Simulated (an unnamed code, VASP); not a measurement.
# SiNi2: VASP beside the unnamed code

File INCAR:

```
SYSTEM = SiNi2
PREC = Accurate ; ENCUT = 520
EDIFF = 1E-6 ; ISMEAR = 0
SIGMA = 0.15 ; LREAL = .FALSE.
LASPH = .TRUE. ; NELM = 100
ALGO = Fast ; ISIF = 2
LWAVE = .FALSE. ; LCHARG = .FALSE.
GGA = PS ; NBANDS = 33
```

File KPOINTS:

```
regular mesh
0
G
  12 12 10
  0 0 0
```

POSCAR

```
SiNi2
1.0
    3.8684636248      0.0000000000      0.0000000000
   -1.9342318124      3.3501877727      0.0000000000
    0.0000000000      0.0000000000      4.9169852794
Si Ni
2 4
Direct
    0.3333333333      0.6666666667      0.7908079222
    0.6666666667      0.3333333333      0.2091920778
    0.0000000000      0.0000000000      0.0000000000
    0.0000000000      0.0000000000      0.5000000000
    0.3333333333      0.6666666667      0.2957597465
    0.6666666667      0.3333333333      0.7042402535
```

Input for the unnamed code:

```yaml
crystal:
  lattice:
    - [3.8684636248, 0.0, 0.0]
    - [-1.9342318124, 3.3501877727, 0.0]
    - [0.0, 0.0, 4.9169852794]
  atoms:
    - { symbol: Si, position: [0.3333333333, 0.6666666667, 0.7908079222] }
    - { symbol: Si, position: [0.6666666667, 0.3333333333, 0.2091920778] }
    - { symbol: Ni, position: [0.0, 0.0, 0.0] }
    - { symbol: Ni, position: [0.0, 0.0, 0.5] }
    - { symbol: Ni, position: [0.3333333333, 0.6666666667, 0.2957597465] }
    - { symbol: Ni, position: [0.6666666667, 0.3333333333, 0.7042402535] }
basis:
  ecutwfc: 420
kpoints:
  mp_grid: { grid: [12, 12, 10] }
hamiltonian:
  xc: pbesol
scf:
  occupations: { method: gaussian, width: 0.15 }
output:
  forces: true
  stress: true
  eigenvalues: true
  write_density: true
  write_potential: true
  elf: true
  volumetric_format: npy
```

Change from the starting cell: mode 4 (122.1 1/cm) frozen in, largest displacement +0.225 Å.

Alike in both runs: task single point; functional PBEsol; k mesh 12 × 12 × 10; occupations gaussian, width 0.15 eV; no spin polarisation.

|  | VASP | unnamed code |
| --- | --- | --- |
| version | VASP 6.6.1 | unnamed code |
| potentials or method | VASP PAW PBE potentials, release 64 (Si, Ni) | scalar-relativistic, plane waves, PAW |
| plane-wave cutoff (eV) | 520 | 420 |
| valence electrons in the cell | 48 | 80 |

```csv
,VASP,unnamed code,unnamed code less VASP
gap on the k mesh at the Fermi level (eV),none,none,-
pressure (GPa),-0.4,-0.6,-0.20
"traceless stress, the component that is largest in VASP (GPa)",-1.28,-1.19,+0.097
rms of the force components (eV/Å),0.246,0.253,+0.0070
```

VASP's potentials were made for PBE, not for PBEsol. Atom by atom the forces differ by 0.007 eV/Å (rms over components). A gap of «none» marks a metal or a gap that the smearing closes. VASP's potentials hold 48 valence electrons a cell and the unnamed code's 80, so a difference there can come from the potentials and not from the codes.

Cost of the runs:

|  | VASP | unnamed code |
| --- | --- | --- |
| wall time | not given | 30 s |
| run on | 1 core | 2 threads |
| processor | AMD EPYC 9R45 (Zen 5) | Intel Xeon at 2.5 GHz (Skylake/Cascade Lake) |
| launch command | `mpirun -np 1 vasp_std > vasp.out` | `dft run input.yaml --threads 2 --pin off --max-ram 5120MiB --backend cpu --events-out ev --progress --plain --runs-dir out` |

Each run was timed once on a host shared with other jobs, which can slow it. A time includes anything else that the run computed. The unnamed code was a development build.
